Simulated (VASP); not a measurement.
Runs of VASP 6.6.1 on CaSe. Symmetry: Pm-3m, No. 221, cubic system. Conventional cell: a = 3.635 Å, b = 3.635 Å, c = 3.635 Å, α = 90.00°, β = 90.00°, γ = 90.00°. Ca (site symmetry m-3m) has 8 Se at 3.15 Å and 6 Ca at 3.63 Å within 4.1 Å. Se (site symmetry m-3m) has 8 Ca at 3.15 Å and 6 Se at 3.63 Å within 4.1 Å. 

```tsv
level	potentials or basis	k mesh	cutoff (eV)	gap on the mesh (eV)	pressure (GPa)
r2SCAN	VASP PAW PBE potentials, release 64 (Ca_sv, Se)	4 × 4 × 4	550	1.21	0.5
PBE	VASP PAW PBE potentials, release 64 (Ca_sv, Se)	4 × 4 × 4	500	0.73	1.2
PBE	VASP PAW PBE potentials, release 64 (Ca_sv, Se)	8 × 8 × 8	500	0.76	0.8
PBEsol	VASP PAW PBE potentials, release 64 (Ca_sv, Se)	2 × 2 × 2	500	0.33	(a)
LDA	VASP PAW LDA potentials, release 64 (Ca_sv, Se)	4 × 4 × 4	500	(c)	(b)
```

Alike in all rows: task single point; no spin polarisation; cell as given; smearing gaussian 0.01 eV.

Task: Estimate the missing entries.

Result: (a) 3.7; (b) -3.3; (c) 0.57.

Caveats: some runs use coarse meshes; the PAW data sets were made with another functional, which shifts forces and pressure a little (at least some runs).

A k mesh can miss the band edges, and the runs leave out spin-orbit coupling on Se.

Wall times with 2 atoms in the input: PBEsol single point, 5.4 s; LDA single point, 7.2 s; PBE single point (2 runs), 9 to 22 s each; r2SCAN single point, 40 s. They ran on one MPI rank of AMD EPYC 7R43 (Zen 3). Launch command: `mpirun -np 1 vasp_std > vasp.out`. This isn't a like-for-like benchmark. The hosts were shared, so the times are rough.
